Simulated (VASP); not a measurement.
Set up this calculation in VASP 6.6.1, as the native input.

```yaml
Task: single point
Functional: PBE
Potentials_or_basis: VASP PAW PBE potentials, release 64 (Sb)
Cutoff: 520 eV
k_mesh: 12 × 12 × 2
Occupations: gaussian, width 0.1 eV
Spin: no spin polarisation
Dipole_correction: no
Further_INCAR_settings: ALGO = Fast; EDIFF = 1e-06; NBANDS = 42
```

The structure of Sb lies in POSCAR:

```
Sb
1.0
    4.3218760532      0.0000000000      0.0000000000
   -2.1609380266      3.7428544541      0.0000000000
    0.0000000000      0.0000000000     22.3823917914
Sb
12
Direct
    0.6666666667      0.3333333333      0.9177838398
    0.3333333333      0.6666666667      0.4177838398
    0.3333333333      0.6666666667      0.0822161602
    0.6666666667      0.3333333333      0.5822161602
    0.0000000000      0.0000000000      0.2500000000
    0.0000000000      0.0000000000      0.7500000000
    0.6666666667      0.3333333333      0.3362676625
    0.3333333333      0.6666666667      0.8362676625
    0.3333333333      0.6666666667      0.6637323375
    0.6666666667      0.3333333333      0.1637323375
    0.0000000000      0.0000000000      0.0000000000
    0.0000000000      0.0000000000      0.5000000000
```

The cell was generated, and may not be a known phase.

One way to write it, as run:

INCAR

```
PREC = Accurate
ENCUT = 520
EDIFF = 1E-6
ISMEAR = 0
SIGMA = 0.1
LREAL = False
LASPH = True
NELM = 80
ALGO = Fast
ISIF = 2
LWAVE = False
LCHARG = False
GGA = PE
NBANDS = 42
```

KPOINTS

```
Automatic mesh
0
Gamma
  12 12 2
```

Potentials or basis: VASP PAW PBE potentials, release 64 (Sb).

Command:

```sh
$ cat potpaw_PBE.64/Sb/POTCAR > POTCAR
$ mpirun -np 1 vasp_std > vasp.out
```

Results of the run:

```json
{
 "Pressure": "0.0 GPa",
 "Largest force": "0.009 eV/Å",
 "Band gap on the k mesh": "zero (bands 30 and 31 overlap by 0.61 eV)"
}
```

Caveat: spin-orbit coupling is left out, which moves the levels of the heavy elements.

It took 15 min on 1 thread of Oxide Virtual Turin-like Processor, with other jobs on the host, peak memory 0.62 GiB.
